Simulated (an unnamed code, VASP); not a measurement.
**Ca2SiN2: VASP beside the unnamed code**

```
Ca Si N
1.0
     4.78693    0.00000    0.00000
     0.00000    4.78693    0.00000
     0.00000    0.00000    5.12212
Ca Si N
2 1 2
Direct
  0.00000 0.50000 0.00000
  0.50000 0.00000 0.00000
  0.50000 0.50000 0.50000
  0.50000 0.50000 0.86481
  0.50000 0.50000 0.13519
```

Alike in both runs: functional PBE; k mesh 4 × 4 × 4; occupations gaussian, width 0.1 eV; no spin polarisation.

The unnamed code relaxed the structure, and its values are those at the end. VASP's run is a single point on that final structure, the one shown.

```csv
,VASP,unnamed code
version,VASP 6.6.1,unnamed code
potentials or method,"VASP PAW PBE potentials, release 64 (Ca_sv, Si, N)","scalar-relativistic, plane waves, PAW"
plane-wave cutoff (eV),600,420
valence electrons in the cell,34,34
```

The unnamed code gave:

- gap on the k mesh at the Fermi level (eV): none
- pressure (GPa): -0.1
- rms of the force components (eV/Å): 0.005

**Question.** Which values does VASP return?

**Answer.** gap on the k mesh at the Fermi level (eV): none; pressure (GPa): 0.1; rms of the force components (eV/Å): 0.033.

A gap of «none» marks a metal or a gap that the smearing closes. The functional is the same, so the differences come from potentials, cutoffs and numerics.

Run times:

- unnamed code: 95 s of wall time on 1 thread of an Intel Xeon at 2.5 GHz (Skylake/Cascade Lake), started by `dft run input.yaml --threads 1 --pin off --max-ram 2560MiB --backend cpu --events-out ev --progress --plain --runs-dir out`.

Each time is that of a single run on a host shared with other jobs, which can slow it. The unnamed code's time covers its whole relaxation, of 10 steps. The unnamed code was a development build. These times show the scale of the cost.
